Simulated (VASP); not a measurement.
# NbAlP2SO12 (Cc) in VASP: electric field gradients with r2SCAN

Aim: the electric field gradients of NbAlP2SO12 with r2SCAN.

Everything below comes from runs of VASP 6.6.1. Logs are shortened: lines on timing, memory, paths and dates and some standing lists are left out, and cuts for length are marked.

## Step 1: The cell of the first run

Symmetry: Cc, No. 9, monoclinic system. Conventional cell: a = 14.929 Å, b = 8.572 Å, c = 8.875 Å, α = 90.00°, β = 124.00°, γ = 90.00°. Within 2.5 Å of Al (site symmetry 1) lie 6 O at 1.86 to 2.01 Å. Nb (site symmetry 1) has 6 O at 1.93 to 2.14 Å within 2.6 Å. Within 2.0 Å of P (site symmetry 1) lie 4 O at 1.50 to 1.59 Å. Within 2.0 Å of P (site symmetry 1) lie 4 O at 1.51 to 1.59 Å. S (site symmetry 1) has 4 O at 1.46 to 1.51 Å within 1.9 Å. O (site symmetry 1) has 1 P at 1.51 Å and 1 Al at 1.91 Å within 2.0 Å. Within 2.1 Å of O (site symmetry 1) lie 1 S at 1.46 Å and 1 Al at 2.01 Å. O (site symmetry 1) has 1 P at 1.52 Å and 1 Al at 1.86 Å within 2.0 Å.

## Step 2: Electric field gradients, r2SCAN

POSCAR reads:

```
NbAlP2SO12
1.0
    7.4645140353     -4.2860729600      0.0000000000
    7.4645140353      4.2860729600      0.0000000000
   -4.9626189503      0.0000000000      7.3573738055
Al Nb P S O
2 2 4 2 24
Direct
    0.1400375700      0.6441554100      0.9328208900
    0.6441554100      0.1400375700      0.4328208900
    0.8491846200      0.3674696100      0.0816952100
    0.3674696100      0.8491846200      0.5816952100
    0.5172987500      0.4530977600      0.2442649900
    0.9578579700      0.7683109100      0.2442073600
    0.7683109100      0.9578579700      0.7442073600
    0.4530977600      0.5172987500      0.7442649900
    0.2640079400      0.0257507200      0.2469452800
    0.0257507200      0.2640079400      0.7469452800
    0.3485609400      0.4931587800      0.0802084600
    0.2354100400      0.8628521800      0.0855127600
    0.9932961700      0.7371242000      0.0784167400
    0.7371242000      0.9932961700      0.5784167400
    0.8628521800      0.2354100400      0.5855127600
    0.4931587800      0.3485609400      0.5802084600
    0.6342251900      0.5014806100      0.9178687800
    0.7842231900      0.1377926700      0.9163176000
    0.0097240400      0.2763813800      0.9119073600
    0.2763813800      0.0097240400      0.4119073600
    0.1377926700      0.7842231900      0.4163176000
    0.5014806100      0.6342251900      0.4178687800
    0.2843831100      0.5540304800      0.7839150500
    0.9384898400      0.7860303300      0.7819141700
    0.0535382300      0.4304252700      0.7735326800
    0.4304252700      0.0535382300      0.2735326800
    0.7860303300      0.9384898400      0.2819141700
    0.5540304800      0.2843831100      0.2839150500
    0.7031147900      0.4296432300      0.2253360800
    0.0944584500      0.2039763000      0.2254854800
    0.9366745700      0.5838347400      0.2196511100
    0.5838347400      0.9366745700      0.7196511100
    0.2039763000      0.0944584500      0.7254854800
    0.4296432300      0.7031147900      0.7253360800
```

INCAR.step1 reads:

```
SYSTEM = NbAlP2SO12
ALGO = Normal
EDIFF = 1E-4
ENCUT = 520
GGA = PE
ISMEAR = -1
LASPH = .TRUE.
LCHARG = .FALSE.
LREAL = Auto
LUSENCCL = .FALSE.
LWAVE = .TRUE.
NBANDS = 127
NELM = 80
PREC = Accurate
SIGMA = 0.02
```

INCAR.step2 reads:

```
SYSTEM = NbAlP2SO12
ALGO = Normal
EDIFF = 1E-8
ENCUT = 520
ISIF = 2
ISMEAR = -1
ISTART = 1
LASPH = .TRUE.
LCHARG = .FALSE.
LEFG = .TRUE.
LMIXTAU = .TRUE.
LREAL = Auto
LUSENCCL = .FALSE.
LWAVE = .FALSE.
METAGGA = R2SCAN
NBANDS = 127
NELM = 80
PREC = Accurate
SIGMA = 0.02
```

KPOINTS reads:

```
k-points
0
G
  3 3 3
  0 0 0
```

Potentials or basis: VASP PAW PBE potentials, release 64 (Al, Nb_sv, P, S, O).

On the command line:

```
cat potpaw_PBE.64/Al/POTCAR potpaw_PBE.64/Nb_sv/POTCAR potpaw_PBE.64/P/POTCAR potpaw_PBE.64/S/POTCAR potpaw_PBE.64/O/POTCAR > POTCAR
cp INCAR.step1 INCAR
mpirun -np 1 vasp_std > vasp.out
cp INCAR.step2 INCAR
mpirun -np 1 vasp_std > vasp.out
```

OUTCAR:

```text
SYSTEM = NbAlP2SO12
   EDIFF = 1E-8
   ENCUT = 520
   ISIF = 2
   ISMEAR = -1
   ISTART = 1
   LASPH = .TRUE.
   LREAL = Auto
   METAGGA = R2SCAN
   NELM = 80
   PREC = Accurate

 ion  position               nearest neighbor table
   1  0.140  0.644  0.933-  13 1.86  24 1.87  23 1.88  11 1.91  25 1.94  12 2.01
   2  0.644  0.140  0.433-  14 1.86  27 1.87  28 1.88  16 1.91  26 1.94  15 2.01
   3  0.849  0.367  0.082-  29 1.93  17 1.93  31 1.96  18 1.97  30 2.05  19 2.14
   4  0.367  0.849  0.582-  34 1.93  22 1.93  32 1.96  21 1.97  33 2.05  20 2.14
   5  0.517  0.453  0.244-  28 1.50  11 1.51  22 1.58  29 1.59
   6  0.958  0.768  0.244-  27 1.51  13 1.52  21 1.57  31 1.59
   7  0.768  0.958  0.744-  24 1.51  14 1.52  18 1.57  32 1.59
   8  0.453  0.517  0.744-  23 1.50  16 1.51  17 1.58  34 1.59
   9  0.264  0.026  0.247-  26 1.46  12 1.46  20 1.48  30 1.51
  10  0.026  0.264  0.747-  25 1.46  15 1.46  19 1.48  33 1.51
  11  0.349  0.493  0.080-   5 1.51   1 1.91
  12  0.235  0.863  0.086-   9 1.46   1 2.01
  13  0.993  0.737  0.078-   6 1.52   1 1.86
  14  0.737  0.993  0.578-   7 1.52   2 1.86
  15  0.863  0.235  0.586-  10 1.46   2 2.01
  16  0.493  0.349  0.580-   8 1.51   2 1.91
[... 16 lines left out ...]
  33  0.204  0.094  0.725-  10 1.51   4 2.05
  34  0.430  0.703  0.725-   8 1.59   4 1.93

  LATTYP: Found a base centered monoclinic cell.
 ALAT       =    14.9290280706
 B/A-ratio  =     0.5741931678
 C/A-ratio  =     0.5944526715
 COS(beta)  =    -0.5591934965

  Lattice vectors:

 A1 = (   7.4645140353,  -4.2860729600,   0.0000000000)
 A2 = (   7.4645140353,   4.2860729600,   0.0000000000)
 A3 = (  -4.9626189503,   0.0000000000,   7.3573738055)

Analysis of symmetry for initial positions (statically):
=====================================================================
 Subroutine PRICEL returns:
 Original cell was already a primitive cell.

 Routine SETGRP: Setting up the symmetry group for a
 base centered monoclinic supercell.

 Subroutine GETGRP returns: Found  2 space group operations
 (whereof  1 operations were pure point group operations)
 out of a pool of  4 trial point group operations.

The static configuration has the point symmetry C_1 .
 The point group associated with its full space group is C_1h.

Analysis of symmetry for dynamics (positions and initial velocities):
=====================================================================
 Subroutine PRICEL returns:
 Original cell was already a primitive cell.

 Routine SETGRP: Setting up the symmetry group for a
 base centered monoclinic supercell.

 Subroutine GETGRP returns: Found  2 space group operations
 (whereof  1 operations were pure point group operations)
 out of a pool of  4 trial point group operations.

The dynamic configuration has the point symmetry C_1 .
 The point group associated with its full space group is C_1h.

 Subroutine INISYM returns: Found  2 space group operations
 (whereof  1 operations are pure point group operations),
 and found     1 'primitive' translations

----------------------------------------------------------------------------------------

                                     Primitive cell

  volume of cell :     470.7756

  direct lattice vectors                    reciprocal lattice vectors
     7.464514035 -4.286072960  0.000000000     0.066983597 -0.116656904  0.045181076
     7.464514035  4.286072960  0.000000000     0.066983597  0.116656904  0.045181076
    -4.962618950  0.000000000  7.357373805    -0.000000000  0.000000000  0.135918063

  length of vectors
     8.607519457  8.607519457  8.874600620     0.141904775  0.141904775  0.135918063

  position of ions in fractional coordinates (direct lattice)
     0.140037570  0.644155410  0.932820890
     0.644155410  0.140037570  0.432820890
     0.849184620  0.367469610  0.081695210
     0.367469610  0.849184620  0.581695210
     0.517298750  0.453097760  0.244264990
     0.957857970  0.768310910  0.244207360
[... 26 lines left out ...]
     0.203976300  0.094458450  0.725485480
     0.429643230  0.703114790  0.725336080
[... 89 lines left out ...]
   LNONCOLLINEAR =      F non collinear calculations
   LSORBIT =      F    spin-orbit coupling
   LASPH  =      T    aspherical Exc in radial PAW
   ENCUT  =  520.0 eV  38.22 Ry    6.18 a.u.  16.00 16.00 16.50*2*pi/ulx,y,z
   NELM   =     80;   NELMIN=  2; NELMDL=  0     # of ELM steps
   EDIFF  = 0.1E-07   stopping-criterion for ELM
   LREAL  =      T    real-space projection
   EDIFFG = 0.1E-06   stopping-criterion for IOM
   NSW    =      0    number of steps for IOM
   IBRION =     -1    ionic relax: 0-MD 1-quasi-New 2-CG
   NFREE  =      0    steps in history (QN), initial steepest desc. (CG)
   ISIF   =      2    stress and relaxation
   ISYM   =      2    0-nonsym 1-usesym 2-fastsym
   POTIM  = 0.5000    time-step for ionic-motion
   TEBEG  =    0.0;   TEEND  =   0.0 temperature during run
   PSTRESS=    0.0 pullay stress
   NELECT =     208.0000    total number of electrons
   NUPDOWN=      -1.0000    fix difference up-down
   EMIN   =  10.00;   EMAX   =-10.00  energy-range for DOS
   EFERMI =   0.00;   METHOD = LEGACY
   ISMEAR =    -1;   SIGMA  =   0.02  broadening in eV -4-tet -1-fermi 0-gaus
   EFERMI_NEDOS =   21; number of points for ismear=-14 and -15
   IALGO  =     38    algorithm
   IMIX   =      4    mixing-type and parameters
     AMIX     =   0.40;   BMIX     =  1.00
     AMIX_MAG =   1.60;   BMIX_MAG =  1.00
  volume/ion in A,a.u.               =      13.85        93.44
  Fermi-wavevector in a.u.,A,eV,Ry     =   1.246880  2.356261 21.153108  1.554710
  Thomas-Fermi vector in A             =   2.381037
   LORBIT       =      0    0 simple, 1 ext, 2 COOP (PROOUT), +10 PAW based schemes
   METAGGA = R2SCAN    functional components
   LHFCALC =     F    Hartree Fock is set to
   AEXX    =    0.0000 exact exchange contribution
   IVDW    =     0    specifies the selected vdW correction
   LEPSILON=     F    determine dielectric tensor
   LRPA    =     F    only Hartree local field effects (RPA)
 non-spin polarized calculation
  energy-cutoff  :      520.00
  volume of cell :      470.78
 maximum number of plane-waves:     12698
   NGX = 33   NGY = 33   NGZ = 33

 number of electron     208.0000022 magnetization

 Free energy of the ion-electron system (eV)
  ---------------------------------------------------
  ext. energy  EPLUGINS =         0.00000000
  ---------------------------------------------------
  free energy    TOTEN  =      -341.71226087 eV

  energy without entropy =     -341.71226087  energy(sigma->0) =     -341.71226087

 E-fermi :   1.1350     XC(G=0):  -9.3522

 val. band max:        0.4949588129   @ k =   0.0000   0.0000   0.0000
 cond. band min:       3.4984712634   @ k =   0.3333   0.3333   0.0000
 fundamental gap:      3.0035124505
 Fermi energy:         1.1350326923

 k-point     1 :       0.0000    0.0000    0.0000
  band No.  band energies     occupation
      1     -57.1419      2.00000
      2     -57.1419      2.00000
      3     -32.5283      2.00000
      4     -32.5273      2.00000
      5     -32.4884      2.00000
      6     -32.4874      2.00000
[... 1179 lines left out ...]
    115       7.5947      0.00000
    116       8.7770      0.00000
 [bands above 116 left out]

------------------------ aborting loop because EDIFF is reached ----------------------------------------

  FORCE on cell =-STRESS in cart. coord.  units (eV):
  Direction    XX          YY          ZZ          XY          YZ          ZX
  --------------------------------------------------------------------------------------
  -------------------------------------------------------------------------------------
  Total      -21.6054712    -20.1427048    -20.1629017      0.0000000      0.0000000     -0.3785273
  in kB      -73.5292960    -68.5511043    -68.6198398      0.0000000      0.0000000     -1.2882314
  external PRESSURE =     -70.2334134 kB  Pullay stress =       0.0000000 kB

 VOLUME and BASIS-vectors are now :
 -----------------------------------------------------------------------------
  energy-cutoff  :      520.00
  volume of cell :      470.78
      direct lattice vectors                 reciprocal lattice vectors
     7.464514035 -4.286072960  0.000000000     0.066983597 -0.116656904  0.045181076
     7.464514035  4.286072960  0.000000000     0.066983597  0.116656904  0.045181076
    -4.962618950  0.000000000  7.357373805    -0.000000000  0.000000000  0.135918063

 POSITION                                       TOTAL-FORCE (eV/Angst)
 -----------------------------------------------------------------------------------
      1.22438      2.16069      6.86311         0.063188     -0.020703     -0.041341
      3.70569     -2.16069      3.18443         0.063188      0.020703     -0.041341
      8.67631     -2.06467      0.60106        -0.177955      0.342725     -0.094307
      6.19500      2.06467      4.27975        -0.177955     -0.342725     -0.094307
      6.03134     -0.27517      1.79715        -0.115050     -0.074832     -0.012247
     11.67310     -0.81241      1.79672         0.001199      0.040036     -0.088450
[... 26 lines left out ...]
     -1.37264     -0.46940      5.33767        -0.022516      0.129699     -0.304094
      4.85592      1.17212      5.33657         0.134982      0.115221     -0.474357
 -----------------------------------------------------------------------------------
    total drift:                                0.008891      0.000000      0.015974

  FREE ENERGIE OF THE ION-ELECTRON SYSTEM (eV)
  ---------------------------------------------------
  free  energy   TOTEN  =      -341.7122608718 eV

  energy  without entropy=     -341.7122608718  energy(sigma->0) =     -341.71226087

 Electric field gradients (V/A^2)
---------------------------------------------------------------------
 ion       V_xx      V_yy      V_zz      V_xy      V_xz      V_yz
---------------------------------------------------------------------
   1       9.084    -9.359     0.275     9.064    18.184     3.222
   2       9.084    -9.359     0.275    -9.064    18.184    -3.222
   3     -35.186     6.077    29.109   -27.393   -52.733     6.079
   4     -35.186     6.077    29.109    27.393   -52.733    -6.079
   5       5.373    -5.624     0.251   -27.397    12.033    35.808
   6      17.931   -18.807     0.876    18.551    20.533   -25.136
[... 26 lines left out ...]
  33     -76.467   138.855   -62.388   -23.704    -6.116    29.942
  34      45.611    -6.024   -39.587    64.328   -20.084   -10.440
---------------------------------------------------------------------

 Electric field gradients after diagonalization (V/A^2)
 (convention: |V_zz| > |V_xx| > |V_yy|)
----------------------------------------------------------------------
 ion       V_xx      V_yy      V_zz     asymmetry (V_yy - V_xx)/ V_zz
----------------------------------------------------------------------
   1     -16.076    -9.695    25.771       0.248
   2     -16.076    -9.695    25.771       0.248
   3      65.021     5.679   -70.700       0.839
   4      65.021     5.679   -70.700       0.839
   5      37.589    15.090   -52.680       0.427
   6      31.713    15.469   -47.182       0.344
[... 26 lines left out ...]
  33     -79.662   -66.218   145.880       0.092
  34     -50.456   -42.470    92.926       0.086
----------------------------------------------------------------------

           NMR quadrupolar parameters

 Cq : quadrupolar parameter    Cq=e*Q*V_zz/h
 eta: asymmetry parameters     (V_yy - V_xx)/ V_zz
 Q  : nuclear electric quadrupole moment in mb (millibarn)
----------------------------------------------------------------------
 ion       Cq(MHz)       eta       Q (mb)
----------------------------------------------------------------------
   1       0.062       0.248       1.000
   2       0.062       0.248       1.000
   3      -0.171       0.839       1.000
   4      -0.171       0.839       1.000
   5      -0.127       0.427       1.000
   6      -0.114       0.344       1.000
[... 26 lines left out ...]
  33       0.353       0.092       1.000
  34       0.225       0.086       1.000
----------------------------------------------------------------------
```

Run time: 8.7 min. Hardware: 1 × NVIDIA H100 80GB with 1 thread of Intel Xeon Platinum 8481C at 2.70GHz (Sapphire Rapids), shared host; peak memory 1.8 GiB.

Results:

```
Free energy                             : -341.7123 eV
Pressure                                : -7.0 GPa
Largest force                           : 0.712 eV/Å
Band gap on the k mesh                  : 3.00 eV
Largest electric field gradient by atom : Al +25.8; Nb -70.7; P -52.7, -47.2 (each value once); S -29.2; O +107.8, +149.0, +108.3, +93.4, +94.5, +148.3, +107.6, +108.0, +148.7, +92.9, +145.9, +91.9 (each value once) V/Å²
```

Forces on the atoms (eV/Å):
```
Al   0.063 -0.021 -0.041
Al   0.063  0.021 -0.041
Nb  -0.178  0.343 -0.094
Nb  -0.178 -0.343 -0.094
P   -0.115 -0.075 -0.012
P    0.001  0.040 -0.088
P    0.001 -0.040 -0.088
P   -0.115  0.075 -0.012
S    0.178 -0.042  0.056
S    0.178  0.042  0.056
O    0.159 -0.279  0.592
O    0.189  0.255  0.557
O   -0.386  0.079  0.593
O   -0.386 -0.079  0.593
O    0.189 -0.255  0.557
O    0.159  0.279  0.592
O   -0.162 -0.220  0.016
O    0.207 -0.102 -0.049
O    0.110  0.234 -0.279
O    0.110 -0.234 -0.279
O    0.207  0.102 -0.049
O   -0.162  0.220  0.016
O    0.555 -0.393 -0.028
O    0.106  0.491 -0.045
O   -0.693 -0.150 -0.047
O   -0.693  0.150 -0.047
O    0.106 -0.491 -0.045
O    0.555  0.393 -0.028
O    0.135 -0.115 -0.474
O   -0.023 -0.130 -0.304
O   -0.146  0.101 -0.351
O   -0.146 -0.101 -0.351
O   -0.023  0.130 -0.304
O    0.135  0.115 -0.474
```

Electric field gradients, principal values (V/Å²):
| atom | least | middle | greatest (by size) |
| --- | --- | --- | --- |
| 1 Al | -9.695 | -16.076 | 25.771 |
| 2 Al | -9.695 | -16.076 | 25.771 |
| 3 Nb | 5.679 | 65.021 | -70.700 |
| 4 Nb | 5.679 | 65.021 | -70.700 |
| 5 P | 15.090 | 37.589 | -52.680 |
| 6 P | 15.469 | 31.713 | -47.182 |
| 7 P | 15.469 | 31.713 | -47.182 |
| 8 P | 15.090 | 37.589 | -52.680 |
| 9 S | 8.566 | 20.669 | -29.235 |
| 10 S | 8.566 | 20.669 | -29.235 |
| 11 O | -50.634 | -57.201 | 107.834 |
| 12 O | -68.763 | -80.218 | 148.981 |
| 13 O | -49.919 | -58.379 | 108.299 |
| 14 O | -49.919 | -58.379 | 108.299 |
| 15 O | -68.763 | -80.218 | 148.981 |
| 16 O | -50.634 | -57.201 | 107.834 |
| 17 O | -42.263 | -51.150 | 93.414 |
| 18 O | -43.074 | -51.393 | 94.466 |
| 19 O | -66.411 | -81.912 | 148.324 |
| 20 O | -66.411 | -81.912 | 148.324 |
| 21 O | -43.074 | -51.393 | 94.466 |
| 22 O | -42.263 | -51.150 | 93.414 |
| 23 O | -51.210 | -56.433 | 107.643 |
| 24 O | -49.085 | -58.909 | 107.994 |
| 25 O | -68.656 | -80.056 | 148.712 |
| 26 O | -68.656 | -80.056 | 148.712 |
| 27 O | -49.085 | -58.909 | 107.994 |
| 28 O | -51.210 | -56.433 | 107.643 |
| 29 O | -42.470 | -50.456 | 92.926 |
| 30 O | -66.218 | -79.662 | 145.880 |
| 31 O | -41.066 | -50.849 | 91.915 |
| 32 O | -41.066 | -50.849 | 91.915 |
| 33 O | -66.218 | -79.662 | 145.880 |
| 34 O | -42.470 | -50.456 | 92.926 |

Caveat: the cell stands under tension; without QUAD_EFG the Cq values of the log hold for a quadrupole moment of 1 mb, not for the nuclei; the PAW data sets were made with another functional, which shifts forces and pressure a little. A k mesh can miss the band edges.
